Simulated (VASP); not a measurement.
# Cd (Fm-3m) in VASP: further runs, part 2 of 2

VASP 6.6.1.

## (3) Single point, BLYP+D4, collinear spin

Input file INCAR:

```
PREC = Accurate
ENCUT = 500
EDIFF = 1E-6
ISMEAR = -1
SIGMA = 0.025
LREAL = F
LASPH = T
NELM = 200
ALGO = Normal
ISIF = 2
LWAVE = F
LCHARG = T
ISPIN = 2
MAGMOM = 0.5
LORBIT = 11
GGA = B5
ALDAX = 1.0
AGGAX = 1.0
AGGAC = 1.0
ALDAC = 0.0
IVDW = 13
LELF = T
LVHAR = T
NBANDS = 16
VDW_S6 = 1.0
VDW_S8 = 2.34076671
VDW_A1 = 0.44488865
VDW_A2 = 4.0933009
GGA_COMPAT = F
```

Input file KPOINTS:

```
regular mesh
0
Gamma
  10 10 10
```

Input file POSCAR:

```
Cd
1.0
    0.0000000000      2.2181497500      2.2181497500
    2.2181497500      0.0000000000      2.2181497500
    2.2181497500      2.2181497500      0.0000000000
Cd
1
Direct
    0.0000000000      0.0000000000      0.0000000000
```

Potentials or basis: VASP PAW PBE potentials, release 64 (Cd).

Command:

```
$ cat potpaw_PBE.64/Cd/POTCAR > POTCAR
$ mpirun -np 1 vasp_std > vasp.out
```

OUTCAR:

```text
PREC = Accurate
   ENCUT = 500
   EDIFF = 1E-6
   ISMEAR = -1
   LREAL = F
   LASPH = T
   NELM = 200
   ISIF = 2
   ISPIN = 2
   LORBIT = 11
   GGA = B5
   IVDW = 13

 ion  position               nearest neighbor table
   1  0.000  0.000  0.000-

  LATTYP: Found a face centered cubic cell.
 ALAT       =     4.4362995000

  Lattice vectors:

 A1 = (   0.0000000000,   2.2181497500,   2.2181497500)
 A2 = (   2.2181497500,   0.0000000000,   2.2181497500)
 A3 = (   2.2181497500,   2.2181497500,   0.0000000000)

Analysis of symmetry for initial positions (statically):
=====================================================================
 Subroutine PRICEL returns:
 Original cell was already a primitive cell.

 Routine SETGRP: Setting up the symmetry group for a
 face centered cubic supercell.

 Subroutine GETGRP returns: Found 48 space group operations
 (whereof 48 operations were pure point group operations)
 out of a pool of 48 trial point group operations.

The static configuration has the point symmetry O_h .

Analysis of symmetry for dynamics (positions and initial velocities):
=====================================================================
 Subroutine PRICEL returns:
 Original cell was already a primitive cell.

 Routine SETGRP: Setting up the symmetry group for a
 face centered cubic supercell.

 Subroutine GETGRP returns: Found 48 space group operations
 (whereof 48 operations were pure point group operations)
 out of a pool of 48 trial point group operations.

The dynamic configuration has the point symmetry O_h .

Analysis of structural, dynamic, and magnetic symmetry:
=====================================================================
 Subroutine PRICEL returns:
 Original cell was already a primitive cell.

 Routine SETGRP: Setting up the symmetry group for a
 face centered cubic supercell.

 Subroutine GETGRP returns: Found 48 space group operations
 (whereof 48 operations were pure point group operations)
 out of a pool of 48 trial point group operations.

The overall configuration has the point symmetry O_h .

 Subroutine INISYM returns: Found 48 space group operations
 (whereof 48 operations are pure point group operations),
 and found     1 'primitive' translations

----------------------------------------------------------------------------------------

                                     Primitive cell

  volume of cell :      21.8274

  direct lattice vectors                    reciprocal lattice vectors
     0.000000000  2.218149750  2.218149750    -0.225413095  0.225413095  0.225413095
     2.218149750  0.000000000  2.218149750     0.225413095 -0.225413095  0.225413095
     2.218149750  2.218149750  0.000000000     0.225413095  0.225413095 -0.225413095

  length of vectors
     3.136937460  3.136937460  3.136937460     0.390426933  0.390426933  0.390426933

  position of ions in fractional coordinates (direct lattice)
     0.000000000  0.000000000  0.000000000

  ion indices of the primitive-cell ions
   primitive index   ion index
                 1           1

----------------------------------------------------------------------------------------

 KPOINTS: regular mesh

Automatic generation of k-mesh.
 Grid dimensions read from file:
 generate k-points for:   10   10   10

 Generating k-lattice:

  Cartesian coordinates                     Fractional coordinates (reciprocal lattice)
    -0.022541309  0.022541309  0.022541309     0.100000000  0.000000000  0.000000000
[... 52 lines left out ...]
   ICHARG =      2    charge: 1-file 2-atom 10-const
   ISPIN  =      2    spin polarized calculation?
   LNONCOLLINEAR =      F non collinear calculations
   LSORBIT =      F    spin-orbit coupling
   LASPH  =      T    aspherical Exc in radial PAW
   ENCUT  =  500.0 eV  36.75 Ry    6.06 a.u.   5.72  5.72  5.72*2*pi/ulx,y,z
   NELM   =    200;   NELMIN=  2; NELMDL= -5     # of ELM steps
   EDIFF  = 0.1E-05   stopping-criterion for ELM
   LREAL  =      F    real-space projection
   EDIFFG = 0.1E-04   stopping-criterion for IOM
   NSW    =      0    number of steps for IOM
   IBRION =     -1    ionic relax: 0-MD 1-quasi-New 2-CG
   NFREE  =      0    steps in history (QN), initial steepest desc. (CG)
   ISIF   =      2    stress and relaxation
   ISYM   =      2    0-nonsym 1-usesym 2-fastsym
   POTIM  = 0.5000    time-step for ionic-motion
   TEBEG  =    0.0;   TEEND  =   0.0 temperature during run
   PSTRESS=    0.0 pullay stress
   NELECT =      12.0000    total number of electrons
   NUPDOWN=      -1.0000    fix difference up-down
   EMIN   =  10.00;   EMAX   =-10.00  energy-range for DOS
   EFERMI =   0.00;   METHOD = LEGACY
   ISMEAR =    -1;   SIGMA  =   0.03  broadening in eV -4-tet -1-fermi 0-gaus
   EFERMI_NEDOS =   21; number of points for ismear=-14 and -15
   IALGO  =     38    algorithm
   IMIX   =      4    mixing-type and parameters
     AMIX     =   0.40;   BMIX     =  1.00
     AMIX_MAG =   1.60;   BMIX_MAG =  1.00
  volume/ion in A,a.u.               =      21.83       147.30
  Fermi-wavevector in a.u.,A,eV,Ry     =   1.341120  2.534350 24.471486  1.798604
  Thomas-Fermi vector in A             =   2.469379
   LORBIT       =     11    0 simple, 1 ext, 2 COOP (PROOUT), +10 PAW based schemes
   GGA     = B5    functional components
   LHFCALC =     F    Hartree Fock is set to
   AEXX    =    0.0000 exact exchange contribution
   IVDW    =    13    specifies the selected vdW correction
   LEPSILON=     F    determine dielectric tensor
   LRPA    =     F    only Hartree local field effects (RPA)
 spin polarized calculation
  energy-cutoff  :      500.00
  volume of cell :       21.83
 maximum number of plane-waves:       568
   NGX = 11   NGY = 11   NGZ = 11

 number of electron      12.0000003 magnetization      -0.0000289

 number of electron      12.0000003 magnetization       0.0000158

 Free energy of the ion-electron system (eV)
  ---------------------------------------------------
  ext. energy  EPLUGINS =         0.00000000
  ---------------------------------------------------
  free energy    TOTEN  =        -0.03978246 eV

  energy without entropy =       -0.03904385  energy(sigma->0) =       -0.03941316

 E-fermi :   3.4277     XC(G=0): -10.4227

 val. band max:        3.3850483786   @ k =  -0.4000   0.2000   0.0000
 cond. band min:       3.5375078752   @ k =  -0.3000   0.4000   0.1000
 fundamental gap:      0.1524594965
 Fermi energy:         3.4276830318

 spin component 1

 k-point     1 :       0.0000    0.0000    0.0000
  band No.  band energies     occupation
      1      -5.9168      1.00000
      2      -5.9168      1.00000
      3      -5.9168      1.00000
      4      -5.4645      1.00000
      5      -5.4645      1.00000
      6      -5.4278      1.00000
[... 435 lines left out ...]
      5      -5.1093      1.00000
      6      -0.7684      1.00000
[... 8 lines left out ...]
     15      31.8907      0.00000
     16      33.8467      0.00000

 [... further k-points ...]

 spin component 2

 k-point     1 :       0.0000    0.0000    0.0000
  band No.  band energies     occupation
      1      -5.9168      1.00000
      2      -5.9168      1.00000
      3      -5.9168      1.00000
      4      -5.4645      1.00000
      5      -5.4645      1.00000
      6      -5.4278      1.00000
[... 435 lines left out ...]
      5      -5.1093      1.00000
      6      -0.7684      1.00000
[... 8 lines left out ...]
     15      31.8907      0.00000
     16      33.8604      0.00000

 [... further k-points ...]

------------------------ aborting loop because EDIFF is reached ----------------------------------------

  DFT-D4 for vdW energy calculation

  Edisp (eV):   -0.76611

  FORCE on cell =-STRESS in cart. coord.  units (eV):
  Direction    XX          YY          ZZ          XY          YZ          ZX
  --------------------------------------------------------------------------------------
  -------------------------------------------------------------------------------------
  Total       0.30570     0.30570     0.30570     0.00000     0.00000    -0.00000
  in kB      22.43906    22.43906    22.43906     0.00000     0.00000    -0.00000
  external pressure =       22.44 kB  Pullay stress =        0.00 kB

 VOLUME and BASIS-vectors are now :
 -----------------------------------------------------------------------------
  energy-cutoff  :      500.00
  volume of cell :       21.83
      direct lattice vectors                 reciprocal lattice vectors
     0.000000000  2.218149750  2.218149750    -0.225413095  0.225413095  0.225413095
     2.218149750  0.000000000  2.218149750     0.225413095 -0.225413095  0.225413095
     2.218149750  2.218149750  0.000000000     0.225413095  0.225413095 -0.225413095

 POSITION                                       TOTAL-FORCE (eV/Angst)
 -----------------------------------------------------------------------------------
      0.00000      0.00000      0.00000        -0.000000     -0.000000     -0.000000
 -----------------------------------------------------------------------------------
    total drift:                               -0.000000     -0.000000     -0.000000

  FREE ENERGIE OF THE ION-ELECTRON SYSTEM (eV)
  ---------------------------------------------------
  free  energy   TOTEN  =        -0.8058965616 eV

  energy  without entropy=       -0.8051579556  energy(sigma->0) =       -0.80552726

 total charge

# of ion       s       p       d       tot
------------------------------------------
    1        0.570   0.277   9.502  10.349

 magnetization (x)

# of ion       s       p       d       tot
------------------------------------------
    1        0.000  -0.000   0.000   0.000
```

OSZICAR:

```text
N       E                     dE             d eps       ncg     rms          rms(c)
DAV:   1     0.760419624419E+02    0.76042E+02   -0.61049E+03  3248   0.686E+02
DAV:   2     0.158950059548E+01   -0.74452E+02   -0.69887E+02  3664   0.202E+02
DAV:   3    -0.714476640096E-01   -0.16609E+01   -0.16602E+01  3560   0.318E+01
DAV:   4    -0.738181945733E-01   -0.23705E-02   -0.23705E-02  3592   0.121E+00
DAV:   5    -0.738235322526E-01   -0.53377E-05   -0.53380E-05  3656   0.551E-02    0.361E+00
DAV:   6    -0.419298967722E-01    0.31894E-01   -0.13090E-01  3776   0.383E+00    0.231E+00
DAV:   7    -0.404953781526E-01    0.14345E-02   -0.76620E-03  3544   0.711E-01    0.144E+00
DAV:   8    -0.400898482985E-01    0.40553E-03   -0.14873E-03  3368   0.274E-01    0.649E-01
DAV:   9    -0.397486488641E-01    0.34120E-03   -0.33986E-04  3368   0.167E-01    0.154E-01
DAV:  10    -0.397707525117E-01   -0.22104E-04   -0.39011E-05  3512   0.564E-02    0.194E-02
DAV:  11    -0.397811132689E-01   -0.10361E-04   -0.89870E-06  3384   0.220E-02    0.119E-02
DAV:  12    -0.397841670094E-01   -0.30537E-05   -0.38056E-06  3336   0.157E-02    0.540E-03
DAV:  13    -0.397824828356E-01    0.16842E-05   -0.16963E-07  1776   0.444E-03    0.846E-04
DAV:  14    -0.397824598572E-01    0.22978E-07   -0.10236E-08  1632   0.760E-04
   1 F= -.80589656E+00 E0= -.80552726E+00  d E =-.738606E-03  mag=     0.0000
```

It took 46 s on 1 thread of AMD EPYC 7R43 (Zen 3), shared host; peak memory 0.13 GiB.

What came out:

| Quantity | Value |
| --- | --- |
| Free energy | -0.8059 eV |
| Pressure | 2.2 GPa |
| Band gap on the k mesh | zero (filled and empty bands overlap) |
| Net moment | 0.00 μB per cell |
| Valence electrons inside the program's atomic spheres | Cd 10.35 |
| Dispersion energy per atom | -0.766 eV |

Levels at points of the mesh, in eV from the Fermi level:
Spin up:
```csv
k point,band 4,band 5,band 6,band 7,band 8,band 9
"(0.00, 0.00, 0.00)",-8.89,-8.89,-8.86,14.11,14.75,14.75
"(0.50, 0.00, 0.00)",-8.52,-8.52,-2.28,-1.51,12.26,12.26
"(0.50, 0.50, 0.00)",-8.42,-8.42,-0.83,1.20,6.64,6.64
```
Spin down:
```tsv
k point	band 2	band 3	band 4	band 5	band 6	band 7	band 8	band 9	band 10	band 11
(0.00, 0.00, 0.00)	-9.34	-9.34	-8.89	-8.89	-8.86	14.11	14.75	14.75	14.75	18.34
(0.50, 0.00, 0.00)	-9.34	-9.34	-8.52	-8.52	-2.28	-1.51	12.26	12.26	13.30	16.50
(0.50, 0.50, 0.00)	-9.89	-8.54	-8.42	-8.42	-0.83	1.20	6.64	6.64	11.22	11.26
```

Caveat: the PAW data sets were made with another functional, which shifts forces and pressure a little.

The gap in the log of VASP goes by the Fermi energy; the results here count the filled bands.